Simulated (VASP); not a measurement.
# LiNbO3 (R3c) in VASP: further runs

LiNbO3 is run at these levels: PBE; tasks: single point.

Program: VASP 6.6.1. These are calculated values, not measurements. Logs are shortened: lines on timing, memory, paths and dates and some standing lists are left out, and cuts for length are marked.

## 1. The cell of the first run

Symmetry: R3c, No. 161, trigonal system. Conventional cell: a = 5.298 Å, b = 5.298 Å, c = 14.309 Å, α = 90.00°, β = 90.00°, γ = 120.00°. Within 2.8 Å of Li (site symmetry 3) lie 6 O at 2.13 to 2.31 Å. Within 2.6 Å of Nb (site symmetry 3) lie 6 O at 1.92 to 2.20 Å. O (site symmetry 1) has 2 Nb at 1.92 to 2.20 Å and 2 Li at 2.13 to 2.31 Å within 2.6 Å.

## 2. Single point, PBE (11.60 Å³/atom)

Input file INCAR:

```
SYSTEM = LiNbO3
PREC = Accurate
ENCUT = 520
EDIFF = 1E-7
ISMEAR = 0
SIGMA = 0.05
LREAL = .False.
LASPH = .True.
NELM = 80
ALGO = Normal
ISIF = 2
LWAVE = .False.
LCHARG = .False.
GGA = PE
NBANDS = 45
```

Input file KPOINTS:

```
Automatic mesh
0
Gamma
  6 6 6
  0 0 0
```

Input file POSCAR:

```
LiNbO3
1.0
    2.6492365517      1.5295374363      4.7695357329
   -2.6492365517      1.5295374363      4.7695357329
    0.0000000000     -3.0590748726      4.7695357329
Li Nb O
2 2 6
Direct
    0.2815913687      0.2815913687      0.2815913687
    0.7815913687      0.7815913687      0.7815913687
    0.0004900497      0.0004900497      0.0004900497
    0.5004900497      0.5004900497      0.5004900497
    0.1104619503      0.3580262714      0.7211003599
    0.7211003599      0.1104619503      0.3580262714
    0.3580262714      0.7211003599      0.1104619503
    0.2211003599      0.8580262714      0.6104619503
    0.8580262714      0.6104619503      0.2211003599
    0.6104619503      0.2211003599      0.8580262714
```

Potentials or basis: VASP PAW PBE potentials, release 64 (Li_sv, Nb_sv, O).

Command:

```bash
cat potpaw_PBE.64/Li_sv/POTCAR potpaw_PBE.64/Nb_sv/POTCAR potpaw_PBE.64/O/POTCAR > POTCAR
mpirun -np 1 vasp_std > vasp.out
```

OUTCAR:

```text
SYSTEM = LiNbO3
   PREC = Accurate
   ENCUT = 520
   EDIFF = 1E-7
   ISMEAR = 0
   LREAL = .False.
   LASPH = .True.
   NELM = 80
   ISIF = 2
   GGA = PE

 ion  position               nearest neighbor table
   1  0.282  0.282  0.282-   9 2.13  10 2.13   8 2.13
   2  0.782  0.782  0.782-   5 2.13   6 2.13   7 2.13
   3  0.000  0.000  0.000-   7 1.92   6 1.92   5 1.92  10 2.20   8 2.20   9 2.20
   4  0.500  0.500  0.500-   8 1.92  10 1.92   9 1.92   6 2.20   7 2.20   5 2.20
   5  0.110  0.358  0.721-   3 1.92   2 2.13   4 2.20
   6  0.721  0.110  0.358-   3 1.92   2 2.13   4 2.20
   7  0.358  0.721  0.110-   3 1.92   2 2.13   4 2.20
   8  0.221  0.858  0.610-   4 1.92   1 2.13   3 2.20
   9  0.858  0.610  0.221-   4 1.92   1 2.13   3 2.20
  10  0.610  0.221  0.858-   4 1.92   1 2.13   3 2.20

  LATTYP: Found a trigonal (rhomboedric) cell.
 ALAT       =     5.6662518637
 COS(alpha) =     0.5628004335

  Lattice vectors:

 A1 = (   2.6492365517,   1.5295374363,   4.7695357329)
 A2 = (  -2.6492365517,   1.5295374363,   4.7695357329)
 A3 = (   0.0000000000,  -3.0590748726,   4.7695357329)

Analysis of symmetry for initial positions (statically):
=====================================================================
 Subroutine PRICEL returns:
 Original cell was already a primitive cell.

 Routine SETGRP: Setting up the symmetry group for a
 trigonal (rhombohedral) supercell.

 Subroutine GETGRP returns: Found  6 space group operations
 (whereof  3 operations were pure point group operations)
 out of a pool of 12 trial point group operations.

The static configuration has the point symmetry C_3 .
 The point group associated with its full space group is C_3v.

Analysis of symmetry for dynamics (positions and initial velocities):
=====================================================================
 Subroutine PRICEL returns:
 Original cell was already a primitive cell.

 Routine SETGRP: Setting up the symmetry group for a
 trigonal (rhombohedral) supercell.

 Subroutine GETGRP returns: Found  6 space group operations
 (whereof  3 operations were pure point group operations)
 out of a pool of 12 trial point group operations.

The dynamic configuration has the point symmetry C_3 .
 The point group associated with its full space group is C_3v.

 Subroutine INISYM returns: Found  6 space group operations
 (whereof  3 operations are pure point group operations),
 and found     1 'primitive' translations

----------------------------------------------------------------------------------------

                                     Primitive cell

  volume of cell :     115.9600

  direct lattice vectors                    reciprocal lattice vectors
     2.649236552  1.529537436  4.769535733     0.188733618  0.108965405  0.069888004
    -2.649236552  1.529537436  4.769535733    -0.188733618  0.108965405  0.069888004
     0.000000000 -3.059074873  4.769535733     0.000000000 -0.217930811  0.069888004

  length of vectors
     5.666251864  5.666251864  5.666251864     0.228862778  0.228862778  0.228862778

  position of ions in fractional coordinates (direct lattice)
     0.281591369  0.281591369  0.281591369
     0.781591369  0.781591369  0.781591369
     0.000490050  0.000490050  0.000490050
     0.500490050  0.500490050  0.500490050
     0.110461950  0.358026271  0.721100360
     0.721100360  0.110461950  0.358026271
     0.358026271  0.721100360  0.110461950
     0.221100360  0.858026271  0.610461950
     0.858026271  0.610461950  0.221100360
     0.610461950  0.221100360  0.858026271

  ion indices of the primitive-cell ions
   primitive index   ion index
                 1           1
                 2           2
                 3           3
                 4           4
                 5           5
                 6           6
                 7           7
                 8           8
                 9           9
                10          10

----------------------------------------------------------------------------------------

 KPOINTS: Automatic mesh

Automatic generation of k-mesh.
 Grid dimensions read from file:
 generate k-points for:    6    6    6

 Generating k-lattice:

  Cartesian coordinates                     Fractional coordinates (reciprocal lattice)
     0.031455603  0.018160901  0.011648001     0.166666667  0.000000000  0.000000000
    -0.031455603  0.018160901  0.011648001     0.000000000  0.166666667  0.000000000
     0.000000000 -0.036321802  0.011648001     0.000000000  0.000000000  0.166666667

  Length of vectors
     0.038143796  0.038143796  0.038143796

  Shift w.r.t. Gamma in fractional coordinates (k-lattice)
     0.000000000  0.000000000  0.000000000

 Subroutine IBZKPT returns following result:
 ===========================================

 Found     32 irreducible k-points:

 Following reciprocal coordinates:
            Coordinates               Weight
  0.000000  0.000000  0.000000      1.000000
[... 51 lines left out ...]
   LORBIT       =      0    0 simple, 1 ext, 2 COOP (PROOUT), +10 PAW based schemes
   GGA     = PE    functional components
   LHFCALC =     F    Hartree Fock is set to
   AEXX    =    0.0000 exact exchange contribution
   IVDW    =     0    specifies the selected vdW correction
   LEPSILON=     F    determine dielectric tensor
   LRPA    =     F    only Hartree local field effects (RPA)
 non-spin polarized calculation
 Gauss-broadening in eV      SIGMA  =   0.05
  energy-cutoff  :      520.00
  volume of cell :      115.96
 maximum number of plane-waves:      3155
   NGX = 21   NGY = 21   NGZ = 21

 number of electron      67.9999997 magnetization

 Free energy of the ion-electron system (eV)
  ---------------------------------------------------
  ext. energy  EPLUGINS =         0.00000000
  ---------------------------------------------------
  free energy    TOTEN  =       -79.79252000 eV

  energy without entropy =      -79.79252000  energy(sigma->0) =      -79.79252000

 E-fermi :   3.1222     XC(G=0): -10.3609

 val. band max:        2.8056509916   @ k =   0.0000   0.0000   0.0000
 cond. band min:       6.0807728614   @ k =   0.5000   0.3333  -0.0000
 fundamental gap:      3.2751218697
 Fermi energy:         3.1221752712

 k-point     1 :       0.0000    0.0000    0.0000
  band No.  band energies     occupation
      1     -51.7217      2.00000
      2     -51.7124      2.00000
      3     -40.0101      2.00000
      4     -40.0084      2.00000
      5     -27.8841      2.00000
      6     -27.8841      2.00000
[... 37 lines left out ...]
     44      11.7906      0.00000
     45      11.7909      0.00000

 k-point     2 :       0.1667   -0.0000   -0.0000
  band No.  band energies     occupation
      1     -51.7211      2.00000
      2     -51.7130      2.00000
      3     -40.0099      2.00000
      4     -40.0085      2.00000
      5     -27.8780      2.00000
      6     -27.8772      2.00000
[... 37 lines left out ...]
     44      11.6829      0.00000
     45      11.7245      0.00000

 k-point     3 :       0.3333   -0.0000   -0.0000
  band No.  band energies     occupation
      1     -51.7194      2.00000
      2     -51.7147      2.00000
      3     -40.0097      2.00000
      4     -40.0088      2.00000
      5     -27.8605      2.00000
      6     -27.8582      2.00000
[... 37 lines left out ...]
     44      11.4607      0.00000
     45      11.5428      0.00000

 k-point     4 :       0.5000   -0.0000   -0.0000
  band No.  band energies     occupation
      1     -51.7170      2.00000
      2     -51.7170      2.00000
      3     -40.0092      2.00000
      4     -40.0092      2.00000
      5     -27.8346      2.00000
      6     -27.8346      2.00000
[... 901 lines left out ...]
     44      11.5089      0.00000
     45      11.8268      0.00000

 k-point    23 :       0.5000    0.5000    0.1667
  band No.  band energies     occupation
      1     -51.7184      2.00000
      2     -51.7157      2.00000
      3     -40.0095      2.00000
      4     -40.0090      2.00000
      5     -27.8831      2.00000
      6     -27.8764      2.00000
[... 37 lines left out ...]
     44      11.5601      0.00000
     45      12.1447      0.00000

 k-point    24 :      -0.3333    0.5000    0.1667
  band No.  band energies     occupation
      1     -51.7178      2.00000
      2     -51.7162      2.00000
      3     -40.0094      2.00000
      4     -40.0091      2.00000
      5     -27.8847      2.00000
      6     -27.8837      2.00000
[... 37 lines left out ...]
     44      11.4601      0.00000
     45      12.6144      0.00000

 [... further k-points ...]
[... 5 lines left out ...]
  --------------------------------------------------------------------------------------
  -------------------------------------------------------------------------------------
  Total       -8.4209835     -8.4209835     -7.1598288      0.0000000      0.0000000      0.0000000
  in kB     -116.3496792   -116.3496792    -98.9247622      0.0000000      0.0000000      0.0000000
  external PRESSURE =    -110.5413735 kB  Pullay stress =       0.0000000 kB

 VOLUME and BASIS-vectors are now :
 -----------------------------------------------------------------------------
  energy-cutoff  :      520.00
  volume of cell :      115.96
      direct lattice vectors                 reciprocal lattice vectors
     2.649236552  1.529537436  4.769535733     0.188733618  0.108965405  0.069888004
    -2.649236552  1.529537436  4.769535733    -0.188733618  0.108965405  0.069888004
     0.000000000 -3.059074873  4.769535733     0.000000000 -0.217930811  0.069888004

 POSITION                                       TOTAL-FORCE (eV/Angst)
 -----------------------------------------------------------------------------------
      0.00000      0.00000      4.02918         0.000000      0.000000      0.004109
      0.00000      0.00000     11.18348         0.000000      0.000000      0.004109
      0.00000      0.00000      0.00701         0.000000      0.000000      0.590859
      0.00000      0.00000      7.16132         0.000000      0.000000      0.590859
     -0.65586     -1.48933      5.67379         0.478817     -0.549055     -0.198323
      1.61773      0.17668      5.67379         0.236087      0.689195     -0.198323
     -0.96187      1.31265      5.67379        -0.714904     -0.140140     -0.198323
     -1.68737     -0.21688      8.05855         0.714904     -0.140140     -0.198323
      0.65586      1.56975      8.05855        -0.478817     -0.549055     -0.198323
      1.03151     -1.35286      8.05855        -0.236087      0.689195     -0.198323
 -----------------------------------------------------------------------------------
    total drift:                                0.000000      0.000000     -0.000753

  FREE ENERGIE OF THE ION-ELECTRON SYSTEM (eV)
  ---------------------------------------------------
  free  energy   TOTEN  =       -79.7925200010 eV

  energy  without entropy=      -79.7925200010  energy(sigma->0) =      -79.79252000
```

Wall time 2.3 min (1 thread of AMD EPYC 9R45 (Zen 5), shared host); peak memory 0.3 GiB.

What came out:

- Free energy: -79.7925 eV
- Largest force: 0.755 eV/Å
- Band gap on the k mesh: 3.28 eV (least direct gap 3.30 eV)

Forces on the atoms (eV/Å):
```
Li   0.000  0.000  0.004
Li   0.000  0.000  0.004
Nb   0.000  0.000  0.591
Nb   0.000  0.000  0.591
O    0.479 -0.549 -0.198
O    0.236  0.689 -0.198
O   -0.715 -0.140 -0.198
O    0.715 -0.140 -0.198
O   -0.479 -0.549 -0.198
O   -0.236  0.689 -0.198
```

Levels at points of the mesh, in eV from the valence-band top:
```tsv
k point	band 31	band 32	band 33	band 34	band 35	band 36	band 37	band 38
(0.00, 0.00, 0.00)	-0.66	-0.52	0.00	0.00	3.30	3.30	3.72	4.64
(0.50, 0.00, 0.00)	-0.30	-0.30	-0.22	-0.22	3.52	3.52	4.27	4.27
(0.50, 0.50, 0.00)	-0.73	-0.64	-0.51	-0.19	3.37	3.76	4.16	4.20
(0.50, 0.50, 0.50)	-0.30	-0.30	-0.30	-0.30	4.17	4.17	4.36	4.36
```

Caveat: the cutoff is under 1.25 times the usual one of these potentials, so pressure, stress and relaxed cells hold a basis-set (Pulay) error.

## 3. Single point, PBE (11.77 Å³/atom)

This run uses another cell than the first one, of 11.77 Å³/atom.

Input file INCAR:

```
SYSTEM = LiNbO3
  PREC = Accurate
  ENCUT = 520
  EDIFF = 1E-7
  ISMEAR = 0
  SIGMA = 0.05
  LREAL = .FALSE.
  LASPH = .TRUE.
  NELM = 80
  ALGO = Normal
  ISIF = 2
  LWAVE = .FALSE.
  LCHARG = .TRUE.
  GGA = PE
  LELF = .TRUE.
  LVHAR = .TRUE.
  NBANDS = 45
```

Input file KPOINTS:

```
regular mesh
0
G
  6 6 6
  0 0 0
```

Edit POSCAR of step 2 so:

```diff
@@ -2,5 +2,5 @@
 1.0
-    2.6492365517      1.5295374363      4.7695357329
-   -2.6492365517      1.5295374363      4.7695357329
-    0.0000000000     -3.0590748726      4.7695357329
+    2.5922240763      1.4966212683      5.0563922832
+   -2.5922240763      1.4966212683      5.0563922832
+    0.0000000000     -2.9932425365      5.0563922832
 Li Nb O
```

Potentials or basis: VASP PAW PBE potentials, release 64 (Li_sv, Nb_sv, O).

Command:

```bash
cat potpaw_PBE.64/Li_sv/POTCAR potpaw_PBE.64/Nb_sv/POTCAR potpaw_PBE.64/O/POTCAR > POTCAR
mpirun -np 1 vasp_std > vasp.out
```

Wall time 3.3 min (1 thread of AMD EPYC 9R45 (Zen 5), shared host); peak memory 0.35 GiB.

The run converged. Its results:

| Quantity | Value |
| --- | --- |
| Free energy | -79.4982 eV |
| Largest force | 0.928 eV/Å |
| Band gap on the k mesh | 3.16 eV (least direct gap 3.18 eV) |

Forces on the atoms (eV/Å):
```
Li   0.000  0.000  0.033
Li   0.000  0.000  0.033
Nb   0.000  0.000  0.928
Nb   0.000  0.000  0.928
O    0.358 -0.625 -0.320
O    0.362  0.623 -0.320
O   -0.720  0.002 -0.320
O    0.720  0.002 -0.320
O   -0.358 -0.625 -0.320
O   -0.362  0.623 -0.320
```

Levels at points of the mesh, in eV from the valence-band top:
| k point | band 31 | band 32 | band 33 | band 34 | band 35 | band 36 | band 37 | band 38 |
| --- | --- | --- | --- | --- | --- | --- | --- | --- |
| (0.00, 0.00, 0.00) | -0.66 | -0.64 | 0.00 | 0.00 | 3.18 | 3.18 | 3.82 | 4.54 |
| (0.50, 0.00, 0.00) | -0.42 | -0.42 | -0.26 | -0.26 | 3.41 | 3.41 | 4.16 | 4.16 |
| (0.50, 0.50, 0.00) | -0.75 | -0.70 | -0.50 | -0.19 | 3.27 | 3.66 | 3.96 | 4.15 |
| (0.50, 0.50, 0.50) | -0.26 | -0.26 | -0.26 | -0.26 | 4.22 | 4.22 | 4.23 | 4.23 |

Caveat: the cutoff is under 1.25 times the usual one of these potentials, so pressure, stress and relaxed cells hold a basis-set (Pulay) error. A hybrid or GW would open this gap; PBE tends to underestimate it.

## 4. Single point, PBE (11.77 Å³/atom)

This run uses another cell than the first one, of 11.77 Å³/atom.

Input file INCAR:

```
SYSTEM = LiNbO3
  PREC = Accurate
  ENCUT = 520
  EDIFF = 1E-6
  ISMEAR = 0
  SIGMA = 0.05
  LREAL = .FALSE.
  LASPH = .TRUE.
  NELM = 100
  ALGO = Normal
  ISIF = 2
  LWAVE = .FALSE.
  LCHARG = .FALSE.
  GGA = PE
  NBANDS = 45
```

Input file KPOINTS:

```
Automatic mesh
0
G
  6 6 6
  0 0 0
```

Edit POSCAR of step 3 so:

```diff
@@ -2,5 +2,5 @@
 1.0
-    2.5922240763      1.4966212683      5.0563922832
-   -2.5922240763      1.4966212683      5.0563922832
-    0.0000000000     -2.9932425365      5.0563922832
+    2.7054513293      1.5619930533      4.6420133908
+   -2.7054513293      1.5619930533      4.6420133908
+    0.0000000000     -3.1239861065      4.6420133909
 Li Nb O
```

Command:

```bash
cat potpaw_PBE.64/Li_sv/POTCAR potpaw_PBE.64/Nb_sv/POTCAR potpaw_PBE.64/O/POTCAR > POTCAR
mpirun -np 1 vasp_std > vasp.out
```

Wall time 2 min (1 thread of AMD EPYC 9R45 (Zen 5), shared host); peak memory 0.3 GiB.

Results (log left out):

| Item | Value |
| --- | --- |
| Free energy | -79.5256 eV |
| Largest force | 1.018 eV/Å |
| Band gap on the k mesh | 3.15 eV (least direct gap 3.21 eV) |

Forces on the atoms (eV/Å):
```
Li   0.000  0.000 -0.052
Li   0.000  0.000 -0.052
Nb   0.000  0.000  0.695
Nb   0.000  0.000  0.695
O    0.713 -0.694 -0.214
O    0.245  0.964 -0.214
O   -0.957 -0.270 -0.214
O    0.957 -0.270 -0.214
O   -0.713 -0.694 -0.214
O   -0.245  0.964 -0.214
```

Levels at points of the mesh, in eV from the valence-band top:
| k point | band 32 | band 33 | band 34 | band 35 | band 36 | band 37 |
| --- | --- | --- | --- | --- | --- | --- |
| (0.00, 0.00, 0.00) | -0.43 | -0.01 | -0.01 | 3.21 | 3.21 | 3.47 |
| (0.50, 0.00, 0.00) | -0.26 | -0.16 | -0.16 | 3.41 | 3.41 | 4.12 |
| (0.50, 0.50, 0.00) | -0.52 | -0.51 | -0.19 | 3.24 | 3.64 | 4.02 |
| (0.50, 0.50, 0.50) | -0.32 | -0.32 | -0.32 | 3.94 | 3.94 | 4.23 |

Caveat: the cutoff is under 1.25 times the usual one of these potentials, so pressure, stress and relaxed cells hold a basis-set (Pulay) error; forces of over 1 eV/Å act on the atoms, so gaps and moduli don't describe the material at rest. PBE gaps usually lie below the measured ones, often by a third to a half.

## 5. Single point, PBE (11.77 Å³/atom)

This run uses another cell than the first one, of 11.77 Å³/atom.

Input file INCAR:

```
SYSTEM = LiNbO3
  PREC = Accurate
  ENCUT = 520
  EDIFF = 1E-6
  ISMEAR = 0
  SIGMA = 0.05
  LREAL = .False.
  LASPH = .True.
  NELM = 80
  ALGO = Normal
  ISIF = 2
  LWAVE = .False.
  LCHARG = .True.
  GGA = PE
  LELF = .True.
  LVHAR = .True.
  NBANDS = 45
```

Input file KPOINTS:

```
Automatic mesh
0
Gamma
  6 6 6
  0 0 0
```

Edit POSCAR of step 4 so:

```diff
@@ -2,5 +2,5 @@
 1.0
-    2.7054513293      1.5619930533      4.6420133908
-   -2.7054513293      1.5619930533      4.6420133908
-    0.0000000000     -3.1239861065      4.6420133909
+    2.6766761418      1.5453796910      4.7423563430
+   -2.6766761418      1.5453796910      4.7423563430
+    0.0000000000     -3.0907593820      4.7423563431
 Li Nb O
```

Command:

```bash
cat potpaw_PBE.64/Li_sv/POTCAR potpaw_PBE.64/Nb_sv/POTCAR potpaw_PBE.64/O/POTCAR > POTCAR
mpirun -np 1 vasp_std > vasp.out
```

Run time: 2 min. Hardware: 1 thread of AMD EPYC 9R45 (Zen 5), shared host; peak memory 0.3 GiB.

The run converged. Its results:

| Quantity | Value |
| --- | --- |
| Free energy | -79.6370 eV |
| Largest force | 0.949 eV/Å |
| Band gap on the k mesh | 3.19 eV (least direct gap 3.23 eV) |

Forces on the atoms (eV/Å):
```
Li   0.000  0.000 -0.011
Li   0.000  0.000 -0.011
Nb   0.000  0.000  0.713
Nb   0.000  0.000  0.713
O    0.623 -0.677 -0.234
O    0.275  0.878 -0.234
O   -0.898 -0.201 -0.234
O    0.898 -0.201 -0.234
O   -0.623 -0.677 -0.234
O   -0.275  0.878 -0.234
```

Levels at points of the mesh, in eV from the valence-band top:
```csv
k point,band 31,band 32,band 33,band 34,band 35,band 36,band 37,band 38
"(0.00, 0.00, 0.00)",-0.57,-0.51,0.00,0.00,3.23,3.23,3.60,4.52
"(0.50, 0.00, 0.00)",-0.29,-0.29,-0.20,-0.20,3.44,3.44,4.17,4.17
"(0.50, 0.50, 0.00)",-0.74,-0.59,-0.51,-0.19,3.29,3.68,4.08,4.09
"(0.50, 0.50, 0.50)",-0.30,-0.30,-0.30,-0.30,4.05,4.05,4.26,4.26
```

Caveat: the cutoff is under 1.25 times the usual one of these potentials, so pressure, stress and relaxed cells hold a basis-set (Pulay) error.

## 6. Summary

| cell | gap on the mesh (eV) | largest force (eV/Å) |
| --- | --- | --- |
| a = 5.666 Å, angles 55.8°, 10 atoms | 3.28 | 0.76 |
| a = 5.876 Å, angles 52.4°, 10 atoms | 3.16 | 0.93 |
| a = 5.595 Å, angles 57.8°, 10 atoms | 3.15 | 1.02 |
| a = 5.661 Å, angles 56.4°, 10 atoms | 3.19 | 0.95 |

Alike in all rows: task single point; level PBE; potentials or basis VASP PAW PBE potentials, release 64 (Li_sv, Nb_sv, O); no spin polarisation; k mesh 6 × 6 × 6; cutoff (eV) 520; smearing gaussian 0.05 eV.

Caveats: the cutoff is under 1.25 times the usual one of these potentials, so pressure, stress and relaxed cells hold a basis-set (Pulay) error; forces of over 1 eV/Å act on the atoms, so gaps and moduli don't describe the material at rest (at least some runs).

Absolute energies hang on the potentials; compare differences alone.
